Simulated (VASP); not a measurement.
A run of VASP 6.6.1:

The input POSCAR:

```
Li3Au
1.0
   -2.0191800000      1.9744500000      3.7722500000
    2.0844200000     -2.0944300000      3.8709700000
    1.9877300000      2.0629700000     -3.8362000000
Li Au
3 1
Direct
    0.7121950025      0.2559538029      0.5140838742
    0.2941800000      0.7614000000      0.5547700000
    0.5225000000      0.5112300000      0.0164400000
    0.9750100000      0.9697700000      0.9578400000
```

Contents of INCAR.step1:

```
PREC = Accurate ; ENCUT = 520
ISMEAR = -1 ; SIGMA = 0.1
LREAL = False ; LASPH = True
NELM = 80 ; NBANDS = 18
GGA = PE ; ALGO = Normal
EDIFF = 1E-4 ; LWAVE = True
LCHARG = False
```

Contents of INCAR.step2:

```
PREC = Accurate ; ENCUT = 520
EDIFF = 1E-7 ; ISMEAR = -1
SIGMA = 0.1 ; LREAL = False
LASPH = True ; NELM = 80
ALGO = Normal ; ISIF = 2
LWAVE = False ; LCHARG = False
METAGGA = R2SCAN ; LMIXTAU = True
NBANDS = 18 ; ISTART = 1
```

KPOINTS

```
regular mesh
0
Gamma
  5 4 6
```

Potentials or basis: VASP PAW PBE potentials, release 64 (Li_sv, Au).

The run is started by

```console
$ cat potpaw_PBE.64/Li_sv/POTCAR potpaw_PBE.64/Au/POTCAR > POTCAR
$ cp INCAR.step1 INCAR
$ mpirun -np 1 vasp_std > vasp.out
$ cp INCAR.step2 INCAR
$ mpirun -np 1 vasp_std > vasp.out
```

Hardware: 1 thread of Intel(R) Xeon(R) Platinum 8488C (Sapphire Rapids), with other jobs on the host.

Question: How long does it take, and how much memory?

Answer: Run time: 4.8 min on 1 thread of Intel(R) Xeon(R) Platinum 8488C (Sapphire Rapids) (shared host), peak memory 0.25 GiB. Counts: k points 62.
